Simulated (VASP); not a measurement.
# Al2Ru (P1) in VASP: further runs

Al2Ru is run at these levels: r2SCAN; tasks: single point.

Program: VASP 6.6.1. These are calculated values, not measurements. Logs are shortened: lines on timing, memory, paths and dates and some standing lists are left out, and cuts for length are marked.

## 1. The cell of the first run

The typed cell holds 6 atoms: a = 5.864 Å, b = 4.928 Å, c = 4.626 Å, α = 74.77°, β = 53.27°, γ = 49.79°.

## 2. Single point, r2SCAN

File POSCAR:

```
Al2Ru
1.0
    0.0529171655      3.9973273993      4.2901603360
    2.4116476635      0.0228694021      4.2977297097
    2.3629294666      3.9769337790      0.0468751789
Al Ru
4 2
Direct
    0.0890265550      0.4259200438      0.0860103818
    0.4478321140      0.0624033042      0.3702542786
    0.1895570851      0.8171346838      0.1546400665
    0.7781889778      0.1697987011      0.8929503318
    0.7401826596      0.7465081934      0.7642399612
    0.5098601743      0.4707150283      0.4832243085
```

File INCAR.step1:

```
PREC = Accurate ; ENCUT = 520
ISMEAR = 0 ; SIGMA = 0.01
LREAL = F ; LASPH = T
NELM = 80 ; NBANDS = 29
GGA = PE ; ALGO = Normal
EDIFF = 1E-4 ; LWAVE = T
LCHARG = F
```

File INCAR.step2:

```
PREC = Accurate ; ENCUT = 520
EDIFF = 1E-6 ; ISMEAR = 0
SIGMA = 0.01 ; LREAL = F
LASPH = T ; NELM = 80
ALGO = Normal ; ISIF = 2
LWAVE = F ; LCHARG = F
METAGGA = R2SCAN ; LMIXTAU = T
NBANDS = 29 ; ISTART = 1
```

File KPOINTS:

```
regular mesh
0
Gamma
  1 1 1
```

Potentials or basis: VASP PAW PBE potentials, release 64 (Al, Ru_pv).

The run is started by

```sh
cat potpaw_PBE.64/Al/POTCAR potpaw_PBE.64/Ru_pv/POTCAR > POTCAR
cp INCAR.step1 INCAR
mpirun -np 1 vasp_gam > vasp.out
cp INCAR.step2 INCAR
mpirun -np 1 vasp_gam > vasp.out
```

OUTCAR:

```text
PREC = Accurate
   ENCUT = 520
   EDIFF = 1E-6
   ISMEAR = 0
   LREAL = F
   LASPH = T
   NELM = 80
   ISIF = 2
   METAGGA = R2SCAN
   ISTART = 1

 ion  position               nearest neighbor table
   1  0.089  0.426  0.086-   6 2.46   3 2.49   2 2.56   2 2.59   6 2.60   3 2.62   5 2.67   5 2.70
                             5 2.71   4 2.90   2 2.92   4 3.03   4 3.35   4 3.35
   2  0.448  0.062  0.370-   4 2.12   6 2.49   5 2.51   1 2.56   1 2.59   6 2.64   5 2.74   5 2.83
                             4 2.86   1 2.92   3 3.09   3 3.12   3 3.17   3 3.23
   3  0.190  0.817  0.155-   5 2.39   1 2.49   4 2.52   6 2.58   5 2.61   1 2.62   4 2.70   6 2.71
                             6 2.79   4 2.89   2 3.09   2 3.12   2 3.17   2 3.23
   4  0.778  0.170  0.893-   2 2.12   6 2.47   5 2.48   3 2.52   5 2.63   3 2.70   6 2.71   2 2.86
                             3 2.89   1 2.90   6 2.91   1 3.03   1 3.35   1 3.35
   5  0.740  0.747  0.764-   3 2.39   4 2.48   2 2.51   3 2.61   4 2.63   1 2.67   1 2.70   1 2.71
                             2 2.74   2 2.83   6 3.06   6 3.11   6 3.15   6 3.28
   6  0.510  0.471  0.483-   1 2.46   4 2.47   2 2.49   3 2.58   1 2.60   2 2.64   3 2.71   4 2.71
                             3 2.79   4 2.91   5 3.06   5 3.11   5 3.15   5 3.28

  Warning from LATTYP: Got some problem with cell dimensions!
  Tried to take original basis but could not verify dimensions!
  LATTYP: Found a triclinic cell.
 ALAT       =     4.9281891319
 B/A-ratio  =     1.1780701604
 C/A-ratio  =     0.9581561039
 COS(alpha) =     0.0164757821
 COS(beta)  =     0.4993826212
 COS(gamma) =     0.6394584752

  Lattice vectors:

 A1 = (   2.4116476635,   0.0228694021,   4.2977297097)
 A2 = (   0.0487181969,  -3.9540643769,   4.2508545308)
 A3 = (   4.7216599646,   0.0024757818,   0.0544445526)

Analysis of symmetry for initial positions (statically):
=====================================================================
 Subroutine PRICEL returns:
 Original cell was already a primitive cell.

 Routine SETGRP: Setting up the symmetry group for a
 triclinic supercell.

 Subroutine GETGRP returns: Found  1 space group operations
 (whereof  1 operations were pure point group operations)
 out of a pool of  2 trial point group operations.

The static configuration has the point symmetry C_1 .

Analysis of symmetry for dynamics (positions and initial velocities):
=====================================================================
 Subroutine PRICEL returns:
 Original cell was already a primitive cell.

 Routine SETGRP: Setting up the symmetry group for a
 triclinic supercell.

 Subroutine GETGRP returns: Found  1 space group operations
 (whereof  1 operations were pure point group operations)
 out of a pool of  2 trial point group operations.

The dynamic configuration has the point symmetry C_1 .

 Subroutine INISYM returns: Found  1 space group operations
 (whereof  1 operations are pure point group operations),
 and found     1 'primitive' translations

----------------------------------------------------------------------------------------

                                     Primitive cell

  volume of cell :      80.1524

  direct lattice vectors                    reciprocal lattice vectors
     0.052917166  3.997327399  4.290160336    -0.213227608  0.125288575  0.118984818
     2.411647664  0.022869402  4.297729710     0.210527674 -0.126444871  0.115217377
     2.362929467  3.976933779  0.046875179     0.213110393  0.126246072 -0.120257528

  length of vectors
     5.864034641  4.928189132  4.626190142     0.274446037  0.271266015  0.275347023

  position of ions in fractional coordinates (direct lattice)
     0.089026555  0.425920044  0.086010382
     0.447832114  0.062403304  0.370254279
     0.189557085  0.817134684  0.154640067
     0.778188978  0.169798701  0.892950332
     0.740182660  0.746508193  0.764239961
     0.509860174  0.470715028  0.483224308

  ion indices of the primitive-cell ions
   primitive index   ion index
                 1           1
                 2           2
                 3           3
                 4           4
                 5           5
                 6           6

----------------------------------------------------------------------------------------

 KPOINTS: regular mesh

Automatic generation of k-mesh.
 Grid dimensions read from file:
 generate k-points for:    1    1    1

 Generating k-lattice:

  Cartesian coordinates                     Fractional coordinates (reciprocal lattice)
    -0.213227608  0.125288575  0.118984818     1.000000000  0.000000000  0.000000000
     0.210527674 -0.126444871  0.115217377     0.000000000  1.000000000 -0.000000000
     0.213110393  0.126246072 -0.120257528    -0.000000000  0.000000000  1.000000000

  Length of vectors
     0.274446037  0.271266015  0.275347023

  Shift w.r.t. Gamma in fractional coordinates (k-lattice)
     0.000000000  0.000000000  0.000000000

 Subroutine IBZKPT returns following result:
 ===========================================

 Found      1 irreducible k-points:

 Following reciprocal coordinates:
            Coordinates               Weight
  0.000000  0.000000  0.000000      1.000000
   k-points           NKPTS =      1   k-points in BZ     NKDIM =      1   number of bands    NBANDS=     29
   number of dos      NEDOS =    301   number of ions     NIONS =      6
   total plane-waves  NPLWV =  69120
   dimension x,y,z NGX =    48 NGY =   40 NGZ =   36
   dimension x,y,z NGXF=    96 NGYF=   80 NGZF=   72
   ions per type =               4   2
   NGX,Y,Z   is equivalent  to a cutoff of  13.61, 13.49, 12.94 a.u.
   NGXF,Y,Z  is equivalent  to a cutoff of  27.22, 26.99, 25.87 a.u.
 SYSTEM =  unknown system
   PREC   = accura    normal or accurate (medium, high low for compatibility)
   ISTART =      1    job   : 0-new  1-cont  2-samecut
   ICHARG =      0    charge: 1-file 2-atom 10-const
   ISPIN  =      1    spin polarized calculation?
   LNONCOLLINEAR =      F non collinear calculations
   LSORBIT =      F    spin-orbit coupling
   LASPH  =      T    aspherical Exc in radial PAW
   ENCUT  =  520.0 eV  38.22 Ry    6.18 a.u.  10.90  9.16  8.60*2*pi/ulx,y,z
   NELM   =     80;   NELMIN=  2; NELMDL=  0     # of ELM steps
   EDIFF  = 0.1E-05   stopping-criterion for ELM
   LREAL  =      F    real-space projection
   EDIFFG = 0.1E-04   stopping-criterion for IOM
   NSW    =      0    number of steps for IOM
   IBRION =     -1    ionic relax: 0-MD 1-quasi-New 2-CG
   NFREE  =      0    steps in history (QN), initial steepest desc. (CG)
   ISIF   =      2    stress and relaxation
   ISYM   =      2    0-nonsym 1-usesym 2-fastsym
   POTIM  = 0.5000    time-step for ionic-motion
   TEBEG  =    0.0;   TEEND  =   0.0 temperature during run
   PSTRESS=    0.0 pullay stress
   NELECT =      40.0000    total number of electrons
   NUPDOWN=      -1.0000    fix difference up-down
   EMIN   =  10.00;   EMAX   =-10.00  energy-range for DOS
   EFERMI =   0.00;   METHOD = LEGACY
   ISMEAR =     0;   SIGMA  =   0.01  broadening in eV -4-tet -1-fermi 0-gaus
   EFERMI_NEDOS =   21; number of points for ismear=-14 and -15
   IALGO  =     38    algorithm
   IMIX   =      4    mixing-type and parameters
     AMIX     =   0.40;   BMIX     =  1.00
     AMIX_MAG =   1.60;   BMIX_MAG =  1.00
  volume/ion in A,a.u.               =      13.36        90.15
  Fermi-wavevector in a.u.,A,eV,Ry     =   1.298542  2.453888 22.942287  1.686211
  Thomas-Fermi vector in A             =   2.429863
   LORBIT       =      0    0 simple, 1 ext, 2 COOP (PROOUT), +10 PAW based schemes
   METAGGA = R2SCAN    functional components
   LHFCALC =     F    Hartree Fock is set to
   AEXX    =    0.0000 exact exchange contribution
   IVDW    =     0    specifies the selected vdW correction
   LEPSILON=     F    determine dielectric tensor
   LRPA    =     F    only Hartree local field effects (RPA)
 non-spin polarized calculation
 Gauss-broadening in eV      SIGMA  =   0.01
  energy-cutoff  :      520.00
  volume of cell :       80.15
 maximum number of plane-waves:      1075
 NGX is ok and might be reduce to    42
   NGX = 21   NGY = 19   NGZ = 17

 number of electron      40.0000000 magnetization

 Free energy of the ion-electron system (eV)
  ---------------------------------------------------
  ext. energy  EPLUGINS =         0.00000000
  ---------------------------------------------------
  free energy    TOTEN  =       -74.11510316 eV

  energy without entropy =      -74.11510316  energy(sigma->0) =      -74.11510316

 E-fermi :  11.1939     XC(G=0): -12.9090

 val. band max:       11.0455333836   @ k =   0.0000   0.0000   0.0000
 cond. band min:      12.4900995974   @ k =   0.0000   0.0000   0.0000
 fundamental gap:      1.4445662138
 Fermi energy:        11.1939018512

 k-point     1 :       0.0000    0.0000    0.0000
  band No.  band energies     occupation
      1     -34.2656      2.00000
      2     -34.2252      2.00000
      3     -33.9472      2.00000
      4     -33.8564      2.00000
      5     -33.8380      2.00000
      6     -33.7682      2.00000
      7      -0.8039      2.00000
      8       4.1961      2.00000
      9       5.5519      2.00000
     10       5.7511      2.00000
     11       6.1991      2.00000
     12       6.6601      2.00000
     13       6.6931      2.00000
     14       6.8816      2.00000
     15       7.0665      2.00000
     16       7.9925      2.00000
     17       8.4177      2.00000
     18       9.1923      2.00000
     19       9.5510      2.00000
     20      11.0455      2.00000
     21      12.4901      0.00000
     22      12.9646      0.00000
     23      13.0072      0.00000
     24      13.3136      0.00000
     25      14.0032      0.00000
     26      14.3496      0.00000
     27      14.8030      0.00000
     28      15.2713      0.00000
     29      15.8045      0.00000

------------------------ aborting loop because EDIFF is reached ----------------------------------------

  FORCE on cell =-STRESS in cart. coord.  units (eV):
  Direction    XX          YY          ZZ          XY          YZ          ZX
  --------------------------------------------------------------------------------------
  -------------------------------------------------------------------------------------
  Total        0.7478287     14.6660755      8.7547602     -0.3052814     -2.2125545     -4.7296003
  in kB       14.9484420    293.1620285    175.0000020     -6.1023084    -44.2270299    -94.5405743
  external PRESSURE =     161.0368242 kB  Pullay stress =       0.0000000 kB

 VOLUME and BASIS-vectors are now :
 -----------------------------------------------------------------------------
  energy-cutoff  :      520.00
  volume of cell :       80.15
      direct lattice vectors                 reciprocal lattice vectors
     0.052917166  3.997327399  4.290160336    -0.213227608  0.125288575  0.118984818
     2.411647664  0.022869402  4.297729710     0.210527674 -0.126444871  0.115217377
     2.362929467  3.976933779  0.046875179     0.213110393  0.126246072 -0.120257528

 POSITION                                       TOTAL-FORCE (eV/Angst)
 -----------------------------------------------------------------------------------
      1.23512      0.70767      2.21646        -0.895545     -0.266382     -1.634676
      1.04908      3.26404      2.20682         3.658412      1.560037     -5.306461
      2.34608      1.39140      4.33230         1.620630     -0.477704      0.120442
      2.56065      6.66576      4.11016        -4.123616     -1.351102      5.123076
      3.64533      6.01516      6.41962        -2.301924     -0.554876      0.160030
      2.30400      3.97059      4.23304         2.042042      1.090028      1.537589
 -----------------------------------------------------------------------------------
    total drift:                               -0.000343      0.000086      0.000396

  FREE ENERGIE OF THE ION-ELECTRON SYSTEM (eV)
  ---------------------------------------------------
  free  energy   TOTEN  =       -74.1151031637 eV

  energy  without entropy=      -74.1151031637  energy(sigma->0) =      -74.11510316
```

It took 30 s on 1 thread of Intel Xeon Platinum 8488C (Sapphire Rapids), shared host; peak memory 0.25 GiB.

Results:

```
Free energy            : -74.1151 eV
Pressure               : 16.1 GPa
Largest force          : 6.714 eV/Å
Band gap on the k mesh : 1.44 eV
```

Forces on the atoms (eV/Å):
```
Al  -0.896 -0.266 -1.635
Al   3.658  1.560 -5.306
Al   1.621 -0.478  0.120
Al  -4.124 -1.351  5.123
Ru  -2.302 -0.555  0.160
Ru   2.042  1.090  1.538
```

Stress tensor (GPa, compression positive):
```
 1.49 -0.61 -9.45
-0.61 29.32 -4.42
-9.45 -4.42 17.50
```

Levels at points of the mesh, in eV from the valence-band top:
| k point | band 17 | band 18 | band 19 | band 20 | band 21 | band 22 | band 23 | band 24 |
| --- | --- | --- | --- | --- | --- | --- | --- | --- |
| (0.00, 0.00, 0.00) | -2.63 | -1.85 | -1.49 | 0.00 | 1.44 | 1.92 | 1.96 | 2.27 |

Caveat: the k points lie up to 1.73 Å⁻¹ apart; the PAW data sets were made with another functional, which shifts forces and pressure a little. A k mesh can miss the band edges.

(Part 1 of 2 ends here.)
